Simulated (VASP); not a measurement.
# Ge54H (a cell with a defect) in VASP: notebook

Runs on Ge54H (a cell with a defect). Level: PBE. Tasks: single point.

All numbers are computed with VASP 6.6.1; they aren't measurements. Logs are shortened: lines on timing, memory, paths and dates and some standing lists are left out, and cuts for length are marked.

## 1. The cell of the first run

The cell holds a defect, 55 atoms: a = 12.032 Å, b = 12.032 Å, c = 12.032 Å, α = 60.00°, β = 60.00°, γ = 60.00°.

## 2. Single point, PBE

INCAR reads:

```
PREC     = Accurate       # precision mode
ENCUT    = 410            # plane-wave cutoff, eV
EDIFF    = 1E-6           # SCF threshold, eV
ISMEAR   = -1             # smearing method
SIGMA    = 0.01           # smearing width, eV
LREAL    = Auto         
LASPH    = True           # aspherical terms in the spheres
NELM     = 120            # most SCF steps
ALGO     = Normal         # electronic algorithm
ISIF     = 2              # what is computed and relaxed
LWAVE    = False          # write WAVECAR
LCHARG   = False          # write CHGCAR
GGA      = PE             # functional
NELECT   = 756.0        
NBANDS   = 412            # bands
GGA_COMPAT= False
```

KPOINTS reads:

```
Automatic mesh
0
Gamma
  1 1 1
  0.25 0.25 0.25
```

POSCAR reads:

```
Ge54H
1.0
    0.0000000000      8.5082529600      8.5082529600
    8.5082529600      0.0000000000      8.5082529600
    8.5082529600      8.5082529600      0.0000000000
Ge H
54 1
Direct
    0.0012947327      0.0116879381     -0.0061930106
    0.0855914580      0.0853318104      0.0836889386
    0.0019172556      0.0003032130      0.3331388307
    0.0864557319      0.0829808408      0.4158465030
    0.0027679214     -0.0003051234      0.6653313709
    0.0873108049      0.0853016248      0.7453370134
    0.0002895633      0.3345175885     -0.0005458500
    0.0874409101      0.4133248911      0.0829707477
    0.0027890915      0.3324374259      0.3326043447
    0.0873498707      0.4124286583      0.4182141867
    0.0017714410      0.3334646077      0.6664380478
    0.0838699865      0.4173592938      0.7501826560
    0.0040858916      0.6610686163     -0.0060516916
    0.0105854177      0.7752888395      0.1079882426
    0.0014620526      0.6608849604      0.3444522344
    0.0855963708      0.7508878670      0.4181368633
    0.0002550262      0.6666022025      0.6673670505
    0.0874117769      0.7501039577      0.7461870663
    0.3368109714     -0.0022167962     -0.0005026107
    0.4208972098      0.0812608179      0.0819304432
    0.3378151969     -0.0017574490      0.3311728340
    0.4217534488      0.0811286589      0.4141338613
    0.3388013626     -0.0010042111      0.6635999573
    0.4174521514      0.0838003019      0.7500619298
    0.3381293934      0.3305847138     -0.0010355245
    0.4099916723      0.4240100015      0.0834116187
    0.3388536115      0.3305747227      0.3319772349
    0.4174568116      0.4172648007      0.4166009883
    0.3352190590      0.3331985515      0.6660223239
    0.4182471719      0.4166188202      0.7495299125
    0.3121765762      0.6725155929      0.0055040529
    0.4109432291      0.7479941158      0.0807840340
    0.3368228826      0.6666784489      0.3306059270
    0.4208928211      0.7490252359      0.4141836263
    0.3381021912      0.6660206520      0.6635308988
    0.4099509822      0.7504610113      0.7569550018
    0.6721816282     -0.0034338843     -0.0017815698
    0.7483695881      0.0874875511      0.0808229425
    0.6740824907     -0.0034143140      0.3296276495
    0.7508343556      0.0832445079      0.4160687824
    0.6684799624     -0.0006093674      0.6655504819
    0.7515900330      0.0830003628      0.7491006920
    0.6629210118      0.3371780685     -0.0014333221
    0.7480046223      0.4173913570      0.0828817429
    0.6685027352      0.3326981412      0.3322412782
    0.7516113314      0.4162000938      0.4159073967
    0.6689958471      0.3322414702      0.6651643492
    0.7482086781      0.4176600733      0.7506138309
    0.6640211375      0.6662963198     -0.0008762087
    0.7513418106      0.7467050106      0.0796139349
    0.6721809351      0.6652849216      0.3295190868
    0.7484965981      0.7477953272      0.4204069622
    0.6628672999      0.6655698057      0.6701727927
    0.7479717478      0.7500603979      0.7501820590
    0.8432495664      0.8355008214      0.1681034710
```

Potentials or basis: VASP PAW PBE potentials, release 64 (Ge_d, H).

Run with:

```sh
$ cat potpaw_PBE.64/Ge_d/POTCAR potpaw_PBE.64/H/POTCAR > POTCAR
$ mpirun -np 1 vasp_std > vasp.out
```

OUTCAR:

```text
PREC = Accurate
   ENCUT = 410
   EDIFF = 1E-6
   ISMEAR = -1
   LREAL = Auto
   LASPH = True
   NELM = 120
   ISIF = 2
   GGA = PE
   NELECT = 756.0

 ion  position               nearest neighbor table
   1  0.001  0.012  0.994-  14 2.43   2 2.44   6 2.44  38 2.49
   2  0.086  0.085  0.084-   1 2.44   7 2.45   3 2.45  19 2.47
   3  0.002  0.000  0.333-  16 2.45   2 2.45   4 2.46  40 2.47
   4  0.086  0.083  0.416-   9 2.45   5 2.45   3 2.46  21 2.47
   5  0.003  1.000  0.665-   4 2.45  18 2.45   6 2.46  42 2.47
   6  0.087  0.085  0.745-  11 2.44   1 2.44   5 2.46  23 2.47
[... 22 lines left out ...]
  29  0.335  0.333  0.666-  24 2.45  28 2.45  30 2.46  12 2.47
  30  0.418  0.417  0.750-  35 2.45  25 2.45  29 2.46  47 2.46
  31  0.312  0.673  0.006-  26 2.45  36 2.45  32 2.46
  32  0.411  0.748  0.081-  31 2.46  19 2.46  33 2.46  49 2.49
  33  0.337  0.667  0.331-  28 2.45  34 2.46  32 2.46  16 2.47
  34  0.421  0.749  0.414-  21 2.45  35 2.45  33 2.46  51 2.47
  35  0.338  0.666  0.664-  34 2.45  30 2.45  36 2.46  18 2.46
  36  0.410  0.750  0.757-  23 2.45  31 2.45  35 2.46  53 2.49
  37  0.672  0.997  0.998-  42 2.45  38 2.45  50 2.46  20 2.47
[... 15 lines left out ...]
  53  0.663  0.666  0.670-  48 2.44  54 2.45  52 2.45  36 2.49
  54  0.748  0.750  0.750-  49 2.45  41 2.45  53 2.45  17 2.48
  55  0.843  0.836  0.168-  14 1.65

  LATTYP: Found a face centered cubic cell.
 ALAT       =    17.0165059200

  Lattice vectors:

 A1 = (   0.0000000000,   8.5082529600,   8.5082529600)
 A2 = (   8.5082529600,   0.0000000000,   8.5082529600)
 A3 = (   8.5082529600,   8.5082529600,   0.0000000000)

Analysis of symmetry for initial positions (statically):
=====================================================================
 Subroutine PRICEL returns:
 Original cell was already a primitive cell.

 Routine SETGRP: Setting up the symmetry group for a
 face centered cubic supercell.

 Subroutine GETGRP returns: Found  1 space group operations
 (whereof  1 operations were pure point group operations)
 out of a pool of 48 trial point group operations.

The static configuration has the point symmetry C_1 .

Analysis of symmetry for dynamics (positions and initial velocities):
=====================================================================
 Subroutine PRICEL returns:
 Original cell was already a primitive cell.

 Routine SETGRP: Setting up the symmetry group for a
 face centered cubic supercell.

 Subroutine GETGRP returns: Found  1 space group operations
 (whereof  1 operations were pure point group operations)
 out of a pool of 48 trial point group operations.

The dynamic configuration has the point symmetry C_1 .

 Subroutine INISYM returns: Found  1 space group operations
 (whereof  1 operations are pure point group operations),
 and found     1 'primitive' translations

----------------------------------------------------------------------------------------

                                     Primitive cell

  volume of cell :    1231.8311

  direct lattice vectors                    reciprocal lattice vectors
     0.000000000  8.508252960  8.508252960    -0.058766471  0.058766471  0.058766471
     8.508252960  0.000000000  8.508252960     0.058766471 -0.058766471  0.058766471
     8.508252960  8.508252960  0.000000000     0.058766471  0.058766471 -0.058766471

  length of vectors
    12.032486728 12.032486728 12.032486728     0.101786513  0.101786513  0.101786513

  position of ions in fractional coordinates (direct lattice)
     0.001294733  0.011687938  0.993806989
     0.085591458  0.085331810  0.083688939
     0.001917256  0.000303213  0.333138831
     0.086455732  0.082980841  0.415846503
     0.002767921  0.999694877  0.665331371
     0.087310805  0.085301625  0.745337013
[... 47 lines left out ...]
     0.747971748  0.750060398  0.750182059
     0.843249566  0.835500821  0.168103471

  ion indices of the primitive-cell ions
   primitive index   ion index
                 1           1
                 2           2
                 3           3
                 4           4
                 5           5
                 6           6
[... 47 lines left out ...]
                54          54
                55          55

----------------------------------------------------------------------------------------

 KPOINTS: Automatic mesh

Automatic generation of k-mesh.
 Grid dimensions read from file:
 generate k-points for:    1    1    1

 Generating k-lattice:

  Cartesian coordinates                     Fractional coordinates (reciprocal lattice)
    -0.058766471  0.058766471  0.058766471     1.000000000  0.000000000  0.000000000
     0.058766471 -0.058766471  0.058766471     0.000000000  1.000000000  0.000000000
     0.058766471  0.058766471 -0.058766471     0.000000000  0.000000000  1.000000000

  Length of vectors
     0.101786513  0.101786513  0.101786513

  Shift w.r.t. Gamma in fractional coordinates (k-lattice)
     0.250000000  0.250000000  0.250000000

 Subroutine IBZKPT returns following result:
 ===========================================

 Found      4 irreducible k-points:

 Following reciprocal coordinates:
            Coordinates               Weight
  0.250000  0.250000  0.250000      2.000000
  0.250000  0.000000  0.000000      2.000000
  0.000000  0.000000 -0.250000      2.000000
  0.000000  0.250000  0.000000      2.000000
   k-points           NKPTS =      4   k-points in BZ     NKDIM =      4   number of bands    NBANDS=    412
   number of dos      NEDOS =    301   number of ions     NIONS =     55
   total plane-waves  NPLWV = 512000
   dimension x,y,z NGX =    80 NGY =   80 NGZ =   80
   dimension x,y,z NGXF=   160 NGYF=  160 NGZF=  160
   ions per type =              54   1
   NGX,Y,Z   is equivalent  to a cutoff of  11.05, 11.05, 11.05 a.u.
   NGXF,Y,Z  is equivalent  to a cutoff of  22.11, 22.11, 22.11 a.u.
 SYSTEM =  unknown system
   PREC   = accura    normal or accurate (medium, high low for compatibility)
   ISTART =      0    job   : 0-new  1-cont  2-samecut
   ICHARG =      2    charge: 1-file 2-atom 10-const
   ISPIN  =      1    spin polarized calculation?
   LNONCOLLINEAR =      F non collinear calculations
   LSORBIT =      F    spin-orbit coupling
   LASPH  =      T    aspherical Exc in radial PAW
   ENCUT  =  410.0 eV  30.13 Ry    5.49 a.u.  19.87 19.87 19.87*2*pi/ulx,y,z
   NELM   =    120;   NELMIN=  2; NELMDL= -5     # of ELM steps
   EDIFF  = 0.1E-05   stopping-criterion for ELM
   LREAL  =      T    real-space projection
   EDIFFG = 0.1E-04   stopping-criterion for IOM
   NSW    =      0    number of steps for IOM
   IBRION =     -1    ionic relax: 0-MD 1-quasi-New 2-CG
   NFREE  =      0    steps in history (QN), initial steepest desc. (CG)
   ISIF   =      2    stress and relaxation
   ISYM   =      2    0-nonsym 1-usesym 2-fastsym
   POTIM  = 0.5000    time-step for ionic-motion
   TEBEG  =    0.0;   TEEND  =   0.0 temperature during run
   PSTRESS=    0.0 pullay stress
   NELECT =     756.0000    total number of electrons
   NUPDOWN=      -1.0000    fix difference up-down
   EMIN   =  10.00;   EMAX   =-10.00  energy-range for DOS
   EFERMI =   0.00;   METHOD = LEGACY
   ISMEAR =    -1;   SIGMA  =   0.01  broadening in eV -4-tet -1-fermi 0-gaus
   EFERMI_NEDOS =   21; number of points for ismear=-14 and -15
   IALGO  =     38    algorithm
   IMIX   =      4    mixing-type and parameters
     AMIX     =   0.40;   BMIX     =  1.00
     AMIX_MAG =   1.60;   BMIX_MAG =  1.00
  volume/ion in A,a.u.               =      22.40       151.14
  Fermi-wavevector in a.u.,A,eV,Ry     =   1.391228  2.629040 26.334292  1.935516
  Thomas-Fermi vector in A             =   2.515087
   LORBIT       =      0    0 simple, 1 ext, 2 COOP (PROOUT), +10 PAW based schemes
   GGA     = PE    functional components
   LHFCALC =     F    Hartree Fock is set to
   AEXX    =    0.0000 exact exchange contribution
   IVDW    =     0    specifies the selected vdW correction
   LEPSILON=     F    determine dielectric tensor
   LRPA    =     F    only Hartree local field effects (RPA)
 non-spin polarized calculation
  energy-cutoff  :      410.00
  volume of cell :     1231.83
 maximum number of plane-waves:     23207
 NGX is ok and might be reduce to    80

 number of electron     756.0000065 magnetization

 Free energy of the ion-electron system (eV)
  ---------------------------------------------------
  ext. energy  EPLUGINS =         0.00000000
  ---------------------------------------------------
  free energy    TOTEN  =      -241.76076020 eV

  energy without entropy =     -241.74970979  energy(sigma->0) =     -241.75523500

 E-fermi :   4.7481     XC(G=0):  -9.8642

 val. band max:        4.7465386906   @ k =   0.2500   0.0000   0.0000
 cond. band min:       5.0100825584   @ k =   0.2500   0.2500   0.2500
 fundamental gap:      0.2635438678
 Fermi energy:         4.7481174848

 k-point     1 :       0.2500    0.2500    0.2500
  band No.  band energies     occupation
      1     -19.9200      2.00000
      2     -19.9195      2.00000
      3     -19.9170      2.00000
      4     -19.9165      2.00000
      5     -19.9135      2.00000
      6     -19.9118      2.00000
[... 382 lines left out ...]
    389       6.0822      0.00000
    390       6.0884      0.00000

 k-point     2 :       0.2500    0.0000    0.0000
  band No.  band energies     occupation
      1     -19.9211      2.00000
      2     -19.9202      2.00000
      3     -19.9167      2.00000
      4     -19.9153      2.00000
      5     -19.9129      2.00000
      6     -19.9115      2.00000
[... 382 lines left out ...]
    389       6.0728      0.00000
    390       6.0790      0.00000

 k-point     3 :       0.0000    0.0000   -0.2500
  band No.  band energies     occupation
      1     -19.9200      2.00000
      2     -19.9196      2.00000
      3     -19.9172      2.00000
      4     -19.9151      2.00000
      5     -19.9124      2.00000
      6     -19.9117      2.00000
[... 382 lines left out ...]
    389       6.0731      0.00000
    390       6.0967      0.00000

 k-point     4 :       0.0000    0.2500    0.0000
  band No.  band energies     occupation
      1     -19.9200      2.00000
      2     -19.9196      2.00000
      3     -19.9172      2.00000
      4     -19.9151      2.00000
      5     -19.9124      2.00000
      6     -19.9117      2.00000
[... 382 lines left out ...]
    389       6.0731      0.00000
    390       6.0968      0.00000
 [bands above 390 left out]

------------------------ aborting loop because EDIFF is reached ----------------------------------------

  FORCE on cell =-STRESS in cart. coord.  units (eV):
  Direction    XX          YY          ZZ          XY          YZ          ZX
  --------------------------------------------------------------------------------------
  -------------------------------------------------------------------------------------
  Total       18.7447656     19.9120562     19.9814444      2.8831259     -4.4317808      2.9950264
  in kB       24.3803210     25.8985539     25.9888035      3.7499287     -5.7641819      3.8954717
  external PRESSURE =      25.4225595 kB  Pullay stress =       0.0000000 kB

 VOLUME and BASIS-vectors are now :
 -----------------------------------------------------------------------------
  energy-cutoff  :      410.00
  volume of cell :     1231.83
      direct lattice vectors                 reciprocal lattice vectors
     0.000000000  8.508252960  8.508252960    -0.058766471  0.058766471  0.058766471
     8.508252960  0.000000000  8.508252960     0.058766471 -0.058766471  0.058766471
     8.508252960  8.508252960  0.000000000     0.058766471  0.058766471 -0.058766471

 POSITION                                       TOTAL-FORCE (eV/Angst)
 -----------------------------------------------------------------------------------
      8.55501      8.46658      0.11046        -0.035617     -0.073252     -0.064415
      1.43807      1.44028      1.45426        -0.029188      0.007182      0.087207
      2.83701      2.85074      0.01889         0.040904     -0.028075     -0.026714
      4.24415      4.27371      1.44161        -0.043511      0.017715      0.017787
     14.16646      5.68436      8.52921         0.040197     -0.025210     -0.008417
      7.06728      7.08438      1.46863        -0.010489      0.095006     -0.001717
[... 47 lines left out ...]
     12.76444     12.74667     12.74564        -0.037876      0.054419     -0.003220
      8.53892      8.60485     14.28323        -0.166107     -0.052174     -0.057211
 -----------------------------------------------------------------------------------
    total drift:                                0.004604     -0.007083      0.009731

  FREE ENERGIE OF THE ION-ELECTRON SYSTEM (eV)
  ---------------------------------------------------
  free  energy   TOTEN  =      -241.7607602033 eV

  energy  without entropy=     -241.7497097946  energy(sigma->0) =     -241.75523500
```

It took 69 min on 1 thread of Intel Xeon 8259CL, shared host; peak memory 1.5 GiB.

Results:

| Item | Value |
| --- | --- |
| Free energy | -241.7608 eV |
| Largest force | 0.253 eV/Å |

Forces in eV/Å, atoms in the order of the input:
```
Ge  -0.036 -0.073 -0.064
Ge  -0.029  0.007  0.087
Ge   0.041 -0.028 -0.027
Ge  -0.044  0.018  0.018
Ge   0.040 -0.025 -0.008
Ge  -0.010  0.095 -0.002
Ge   0.012  0.018 -0.044
Ge  -0.039 -0.006 -0.013
Ge   0.039 -0.009 -0.025
Ge  -0.011 -0.002  0.094
Ge   0.084 -0.082 -0.079
Ge  -0.040  0.028  0.029
Ge   0.081 -0.085 -0.083
Ge   0.031  0.112  0.101
Ge  -0.035 -0.072 -0.073
Ge  -0.030  0.088  0.005
Ge   0.011 -0.044  0.018
Ge  -0.040 -0.013 -0.007
Ge   0.026 -0.010 -0.049
Ge  -0.059  0.027  0.013
Ge   0.059 -0.026 -0.027
Ge  -0.045  0.077  0.081
Ge   0.061 -0.086 -0.052
Ge  -0.061  0.028  0.031
Ge   0.055  0.005 -0.017
Ge  -0.129  0.036  0.097
Ge   0.062 -0.054 -0.085
Ge  -0.061  0.032  0.028
Ge   0.046 -0.034 -0.036
Ge  -0.042  0.019  0.020
Ge   0.203 -0.108 -0.107
Ge   0.019  0.067  0.068
Ge   0.025 -0.048 -0.011
Ge  -0.060  0.011  0.030
Ge   0.053 -0.017  0.004
Ge  -0.128  0.097  0.037
Ge   0.034  0.007 -0.039
Ge  -0.045  0.041  0.138
Ge   0.134 -0.087 -0.087
Ge  -0.044  0.038  0.038
Ge   0.054 -0.029 -0.014
Ge  -0.071  0.027  0.015
Ge   0.076  0.033 -0.112
Ge  -0.039 -0.004  0.054
Ge   0.053 -0.014 -0.030
Ge  -0.073  0.014  0.027
Ge   0.060 -0.009 -0.012
Ge  -0.117  0.069  0.070
Ge  -0.013 -0.106 -0.109
Ge   0.081  0.084  0.083
Ge   0.033 -0.038  0.006
Ge  -0.043  0.138  0.042
Ge   0.072 -0.111  0.037
Ge  -0.038  0.054 -0.003
H   -0.166 -0.052 -0.057
```

Caveat: the cell carries a net charge on a neutralising background, which shifts energy and pressure; the cell is charged against a uniform background, so pressure and absolute levels hang on convention.

(Part 1 of 2 ends here.)
